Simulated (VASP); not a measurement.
# CF4 in VASP: single point with PBE+D3(BJ)

Aim: the single point of CF4 with PBE+D3(BJ).

Program: VASP 6.6.1. These are calculated values, not measurements. Logs are shortened: lines on timing, memory, paths and dates and some standing lists are left out, and cuts for length are marked.

**1. The cell of the first run**

The cell holds a disordered packing, 30 atoms: a = 8.437 Å, b = 8.437 Å, c = 8.437 Å, α = 90.00°, β = 90.00°, γ = 90.00°.

**2. Single point, PBE+D3(BJ)**

Input file INCAR:

```
SYSTEM = CF4
  ALGO = Normal
  EDIFF = 1E-6
  ENCUT = 520
  GGA = PE
  ISIF = 2
  ISMEAR = -1
  IVDW = 12
  LASPH = .TRUE.
  LCHARG = .FALSE.
  LREAL = Auto
  LWAVE = .FALSE.
  NBANDS = 117
  NELM = 80
  PREC = Accurate
  SIGMA = 0.05
```

Input file KPOINTS:

```
k-points
0
G
  1 1 1
  0 0 0
```

Input file POSCAR:

```
CF4
1.0
    8.4371370000      0.0000000000      0.0000000000
    0.0000000000      8.4371370000      0.0000000000
    0.0000000000      0.0000000000      8.4371370000
C F
6 24
Direct
    0.8124284946      0.7270081697      0.8608958235
    0.7448151825      0.4987193875      0.4211370428
    0.4747671454      0.3388238953      0.8895620405
    0.2117651543      0.2018449106      0.4820559086
    0.4699393531      0.8902228129      0.1890151182
    0.9678904677      0.2305010526      0.9927686631
    0.8512784765      0.8809313568      0.8557683499
    0.8248615157      0.6745664675      1.0104383421
    0.6635831034      0.7087537294      0.8092410908
    0.9105747790      0.6440824141      0.7679046516
    0.7595589069      0.6542236431      0.3924717290
    0.8818539219      0.4427566800      0.4784797008
    0.6291255113      0.4755687072      0.5269828696
    0.7088328412      0.4225829652      0.2869864387
    0.5839946609      0.4059959569      0.9825657340
    0.3740687568      0.2556305218      0.9790676877
    0.3955917669      0.4516127292      0.8113484382
    0.5452519074      0.2421058614      0.7857886646
    0.2944411352      0.2860925079      0.3761887263
    0.1639379230      0.2969059299      0.5993134079
    0.0854256111      0.1372133212      0.4114012896
    0.3034139393      0.0870163188      0.5416041626
    0.5550313185      0.9532974972      0.0711993470
    0.4636876599      0.7328645000      0.1710834569
    0.5378353278      0.9253746787      0.3275356623
    0.3229202582      0.9492499013      0.1855573496
    1.0394420304      0.3475803186      1.0731240597
    0.8546151685      0.1666273324      1.0829152033
    0.9035553241      0.2892870219      0.8598306436
    1.0740698585      0.1187092109      0.9549121974
```

Potentials or basis: VASP PAW PBE potentials, release 64 (C, F).

Launch:

```sh
> cat potpaw_PBE.64/C/POTCAR potpaw_PBE.64/F/POTCAR > POTCAR
> mpirun -np 1 vasp_gam > vasp.out
```

OUTCAR:

```text
SYSTEM = CF4
   EDIFF = 1E-6
   ENCUT = 520
   GGA = PE
   ISIF = 2
   ISMEAR = -1
   IVDW = 12
   LASPH = .TRUE.
   LREAL = Auto
   NELM = 80
   PREC = Accurate
 IVDW          = 12

 ion  position               nearest neighbor table
   1  0.812  0.727  0.861-   9 1.34  10 1.34   7 1.34   8 1.34
   2  0.745  0.499  0.421-  14 1.34  13 1.34  12 1.34  11 1.34
   3  0.475  0.339  0.890-  16 1.34  18 1.34  15 1.34  17 1.34
   4  0.212  0.202  0.482-  20 1.34  21 1.34  22 1.34  19 1.34
   5  0.470  0.890  0.189-  25 1.33  23 1.34  26 1.34  24 1.34
   6  0.968  0.231  0.993-  28 1.34  30 1.34  29 1.34  27 1.34
   7  0.851  0.881  0.856-   1 1.34
   8  0.825  0.675  0.010-   1 1.34
   9  0.664  0.709  0.809-   1 1.34
  10  0.911  0.644  0.768-   1 1.34
  11  0.760  0.654  0.392-   2 1.34
  12  0.882  0.443  0.478-   2 1.34
[... 16 lines left out ...]
  29  0.904  0.289  0.860-   6 1.34
  30  0.074  0.119  0.955-   6 1.34

  LATTYP: Found a simple cubic cell.
 ALAT       =     8.4371370000

  Lattice vectors:

 A1 = (   8.4371370000,   0.0000000000,   0.0000000000)
 A2 = (   0.0000000000,   8.4371370000,   0.0000000000)
 A3 = (   0.0000000000,   0.0000000000,   8.4371370000)

Analysis of symmetry for initial positions (statically):
=====================================================================
 Subroutine PRICEL returns:
 Original cell was already a primitive cell.

 Routine SETGRP: Setting up the symmetry group for a
 simple cubic supercell.

 Subroutine GETGRP returns: Found  1 space group operations
 (whereof  1 operations were pure point group operations)
 out of a pool of 48 trial point group operations.

The static configuration has the point symmetry C_1 .

Analysis of symmetry for dynamics (positions and initial velocities):
=====================================================================
 Subroutine PRICEL returns:
 Original cell was already a primitive cell.

 Routine SETGRP: Setting up the symmetry group for a
 simple cubic supercell.

 Subroutine GETGRP returns: Found  1 space group operations
 (whereof  1 operations were pure point group operations)
 out of a pool of 48 trial point group operations.

The dynamic configuration has the point symmetry C_1 .

 Subroutine INISYM returns: Found  1 space group operations
 (whereof  1 operations are pure point group operations),
 and found     1 'primitive' translations

----------------------------------------------------------------------------------------

                                     Primitive cell

  volume of cell :     600.6000

  direct lattice vectors                    reciprocal lattice vectors
     8.437137000  0.000000000  0.000000000     0.118523618  0.000000000  0.000000000
     0.000000000  8.437137000  0.000000000     0.000000000  0.118523618  0.000000000
     0.000000000  0.000000000  8.437137000     0.000000000  0.000000000  0.118523618

  length of vectors
     8.437137000  8.437137000  8.437137000     0.118523618  0.118523618  0.118523618

  position of ions in fractional coordinates (direct lattice)
     0.812428495  0.727008170  0.860895824
     0.744815182  0.498719388  0.421137043
     0.474767145  0.338823895  0.889562041
     0.211765154  0.201844911  0.482055909
     0.469939353  0.890222813  0.189015118
     0.967890468  0.230501053  0.992768663
[... 22 lines left out ...]
     0.903555324  0.289287022  0.859830644
     0.074069859  0.118709211  0.954912197

  ion indices of the primitive-cell ions
   primitive index   ion index
                 1           1
                 2           2
                 3           3
                 4           4
                 5           5
                 6           6
[... 22 lines left out ...]
                29          29
                30          30

----------------------------------------------------------------------------------------

 KPOINTS: k-points

Automatic generation of k-mesh.
 Grid dimensions read from file:
 generate k-points for:    1    1    1

 Generating k-lattice:

  Cartesian coordinates                     Fractional coordinates (reciprocal lattice)
     0.118523618  0.000000000  0.000000000     1.000000000  0.000000000  0.000000000
     0.000000000  0.118523618  0.000000000     0.000000000  1.000000000  0.000000000
     0.000000000  0.000000000  0.118523618     0.000000000  0.000000000  1.000000000

  Length of vectors
     0.118523618  0.118523618  0.118523618

  Shift w.r.t. Gamma in fractional coordinates (k-lattice)
     0.000000000  0.000000000  0.000000000

 Subroutine IBZKPT returns following result:
 ===========================================

 Found      1 irreducible k-points:

 Following reciprocal coordinates:
            Coordinates               Weight
  0.000000  0.000000  0.000000      1.000000
   k-points           NKPTS =      1   k-points in BZ     NKDIM =      1   number of bands    NBANDS=    117
   number of dos      NEDOS =    301   number of ions     NIONS =     30
   total plane-waves  NPLWV = 262144
   dimension x,y,z NGX =    64 NGY =   64 NGZ =   64
   dimension x,y,z NGXF=   128 NGYF=  128 NGZF=  128
   ions per type =               6  24
   NGX,Y,Z   is equivalent  to a cutoff of  12.61, 12.61, 12.61 a.u.
   NGXF,Y,Z  is equivalent  to a cutoff of  25.22, 25.22, 25.22 a.u.
 SYSTEM =  CF4
   PREC   = accura    normal or accurate (medium, high low for compatibility)
   ISTART =      0    job   : 0-new  1-cont  2-samecut
   ICHARG =      2    charge: 1-file 2-atom 10-const
   ISPIN  =      1    spin polarized calculation?
   LNONCOLLINEAR =      F non collinear calculations
   LSORBIT =      F    spin-orbit coupling
   LASPH  =      T    aspherical Exc in radial PAW
   ENCUT  =  520.0 eV  38.22 Ry    6.18 a.u.  15.69 15.69 15.69*2*pi/ulx,y,z
   NELM   =     80;   NELMIN=  2; NELMDL= -5     # of ELM steps
   EDIFF  = 0.1E-05   stopping-criterion for ELM
   LREAL  =      T    real-space projection
   EDIFFG = 0.1E-04   stopping-criterion for IOM
   NSW    =      0    number of steps for IOM
   IBRION =     -1    ionic relax: 0-MD 1-quasi-New 2-CG
   NFREE  =      0    steps in history (QN), initial steepest desc. (CG)
   ISIF   =      2    stress and relaxation
   ISYM   =      2    0-nonsym 1-usesym 2-fastsym
   POTIM  = 0.5000    time-step for ionic-motion
   TEBEG  =    0.0;   TEEND  =   0.0 temperature during run
   PSTRESS=    0.0 pullay stress
   NELECT =     192.0000    total number of electrons
   NUPDOWN=      -1.0000    fix difference up-down
   EMIN   =  10.00;   EMAX   =-10.00  energy-range for DOS
   EFERMI =   0.00;   METHOD = LEGACY
   ISMEAR =    -1;   SIGMA  =   0.05  broadening in eV -4-tet -1-fermi 0-gaus
   EFERMI_NEDOS =   21; number of points for ismear=-14 and -15
   IALGO  =     38    algorithm
   IMIX   =      4    mixing-type and parameters
     AMIX     =   0.40;   BMIX     =  1.00
     AMIX_MAG =   1.60;   BMIX_MAG =  1.00
  volume/ion in A,a.u.               =      20.02       135.10
  Fermi-wavevector in a.u.,A,eV,Ry     =   1.119387  2.115334 17.048461  1.253027
  Thomas-Fermi vector in A             =   2.256025
   LORBIT       =      0    0 simple, 1 ext, 2 COOP (PROOUT), +10 PAW based schemes
   GGA     = PE    functional components
   LHFCALC =     F    Hartree Fock is set to
   AEXX    =    0.0000 exact exchange contribution
   IVDW    =    12    specifies the selected vdW correction
   LEPSILON=     F    determine dielectric tensor
   LRPA    =     F    only Hartree local field effects (RPA)
 non-spin polarized calculation
  energy-cutoff  :      520.00
  volume of cell :      600.60
 maximum number of plane-waves:      8140
 NGX is ok and might be reduce to    64
   NGX = 31   NGY = 31   NGZ = 31

 number of electron     192.0000003 magnetization

 Free energy of the ion-electron system (eV)
  ---------------------------------------------------
  ext. energy  EPLUGINS =         0.00000000
  ---------------------------------------------------
  free energy    TOTEN  =      -153.61036838 eV

  energy without entropy =     -153.61036838  energy(sigma->0) =     -153.61036838

 E-fermi :  -5.4324     XC(G=0):  -6.1770

 val. band max:       -6.7063590523   @ k =   0.0000   0.0000   0.0000
 cond. band min:       2.0595010315   @ k =   0.0000   0.0000   0.0000
 fundamental gap:      8.7658600838
 Fermi energy:        -5.4324429737

 k-point     1 :       0.0000    0.0000    0.0000
  band No.  band energies     occupation
      1     -31.2462      2.00000
      2     -31.1926      2.00000
      3     -31.1773      2.00000
      4     -31.1675      2.00000
      5     -31.1556      2.00000
      6     -31.0979      2.00000
[... 100 lines left out ...]
    107       5.7114      0.00000
    108       5.7338      0.00000
 [bands above 108 left out]

------------------------ aborting loop because EDIFF is reached ----------------------------------------

 Edisp (eV)   -0.82925

 E8    (eV) :    -0.1911

  FORCE on cell =-STRESS in cart. coord.  units (eV):
  Direction    XX          YY          ZZ          XY          YZ          ZX
  --------------------------------------------------------------------------------------
  -------------------------------------------------------------------------------------
  Total       3.53721     2.88877     3.01531     0.13754     0.15983    -0.25034
  in kB       9.43596     7.70615     8.04372     0.36689     0.42636    -0.66782
  external pressure =        8.40 kB  Pullay stress =        0.00 kB

 VOLUME and BASIS-vectors are now :
 -----------------------------------------------------------------------------
  energy-cutoff  :      520.00
  volume of cell :      600.60
      direct lattice vectors                 reciprocal lattice vectors
     8.437137000  0.000000000  0.000000000     0.118523618  0.000000000  0.000000000
     0.000000000  8.437137000  0.000000000     0.000000000  0.118523618  0.000000000
     0.000000000  0.000000000  8.437137000     0.000000000  0.000000000  0.118523618

 POSITION                                       TOTAL-FORCE (eV/Angst)
 -----------------------------------------------------------------------------------
      6.85457      6.13387      7.26350         0.022704      0.038210      0.056114
      6.28411      4.20776      3.55319         0.056488      0.010205     -0.002838
      4.00568      2.85870      7.50536        -0.002187      0.009433      0.017075
      1.78669      1.70299      4.06717         0.009213     -0.012918     -0.011828
      3.96494      7.51093      1.59475        -0.010341     -0.012733      0.003312
      8.16622      1.94477      8.37613         0.069266      0.033398     -0.064464
[... 22 lines left out ...]
      7.62342      2.44075      7.25451        -0.060705      0.078031     -0.176718
      0.62494      1.00157      8.05673         0.173197     -0.132616     -0.050975
 -----------------------------------------------------------------------------------
    total drift:                               -0.008616     -0.024361     -0.020947

  FREE ENERGIE OF THE ION-ELECTRON SYSTEM (eV)
  ---------------------------------------------------
  free  energy   TOTEN  =      -154.4396174497 eV

  energy  without entropy=     -154.4396174496  energy(sigma->0) =     -154.43961745
```

Run time: 77 s. Hardware: 1 thread of AMD EPYC 7R13 (Zen 3), shared host; peak memory 0.49 GiB.

What came out:

```yaml
Free_energy: -154.4396 eV
Pressure: 0.8 GPa
Largest_force: 0.435 eV/Å
Dispersion_energy_per_atom: -0.028 eV
```

Forces on the atoms (eV/Å):
```
C    0.023  0.038  0.056
C    0.056  0.010 -0.003
C   -0.002  0.009  0.017
C    0.009 -0.013 -0.012
C   -0.010 -0.013  0.003
C    0.069  0.033 -0.064
F    0.069  0.195 -0.048
F   -0.022 -0.051  0.194
F   -0.282 -0.026 -0.046
F    0.232 -0.125 -0.178
F    0.042  0.267 -0.071
F    0.204 -0.102  0.100
F   -0.250 -0.053  0.260
F   -0.062 -0.120 -0.286
F    0.263  0.163  0.202
F   -0.235 -0.183  0.223
F   -0.211  0.290 -0.177
F    0.190 -0.256 -0.264
F    0.200  0.191 -0.257
F   -0.121  0.237  0.303
F   -0.305 -0.160 -0.184
F    0.213 -0.277  0.151
F    0.232  0.170 -0.326
F   -0.015 -0.424 -0.040
F    0.183  0.091  0.368
F   -0.393  0.152 -0.020
F    0.114  0.167  0.091
F   -0.303 -0.156  0.234
F   -0.061  0.078 -0.177
F    0.173 -0.133 -0.051
```

Caveat: the k points lie up to 0.74 Å⁻¹ apart.
